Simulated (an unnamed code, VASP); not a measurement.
P: VASP beside the unnamed code

```
P
1.0
    -3.38302    0.00000   -3.71789
    -3.38302    0.00000    3.71789
     0.00000    5.03033    0.00000
P
8
Direct
  0.47335 0.52665 0.75000
  0.47335 0.02665 0.25000
  0.97335 0.02665 0.75000
  0.97335 0.52665 0.25000
  0.02665 0.47335 0.75000
  0.02665 0.97335 0.25000
  0.52665 0.97335 0.75000
  0.52665 0.47335 0.25000
```

Alike in both runs: task single point; functional PBEsol; k mesh 10 × 10 × 10; occupations gaussian, width 0.15 eV; no spin polarisation.

|  | VASP | unnamed code |
| --- | --- | --- |
| version | VASP 6.6.1 | unnamed code |
| potentials or method | VASP PAW PBE potentials, release 64 (P) | scalar-relativistic, plane waves, PAW |
| plane-wave cutoff (eV) | 520 | 420 |
| valence electrons in the cell | 40 | 40 |

```tsv
	VASP	unnamed code	unnamed code less VASP
gap on the k mesh at the Fermi level (eV)	none	none	-
pressure (GPa)	-0.8	-0.8	-0.03
traceless stress, the component that is largest in VASP (GPa)	-0.80	-0.94	-0.142
rms of the force components (eV/Å)	0.217	0.238	+0.0209
```

VASP's potentials were made for PBE, not for PBEsol. Atom by atom the forces differ by 0.021 eV/Å (rms over components). A gap of «none» marks a metal or a gap that the smearing closes. With one functional, cell and mesh, what is left measures potentials, basis and numerics.

Run times:

|  | VASP | unnamed code |
| --- | --- | --- |
| wall time | not given | 121 s |
| run on | 1 core | 1 thread |
| processor | AMD EPYC (Zen 3) | Intel Xeon at 2.5 GHz (Skylake/Cascade Lake) |
| launch command | `mpirun -np 1 vasp_std > vasp.out` | `dft run input.yaml --threads 1 --pin off --max-ram 2560MiB --backend cpu --events-out ev --progress --plain --runs-dir out` |

Each time is that of a single run on a shared host, so it is rough. A run may also have computed things that aren't shown. The unnamed code was a development build.
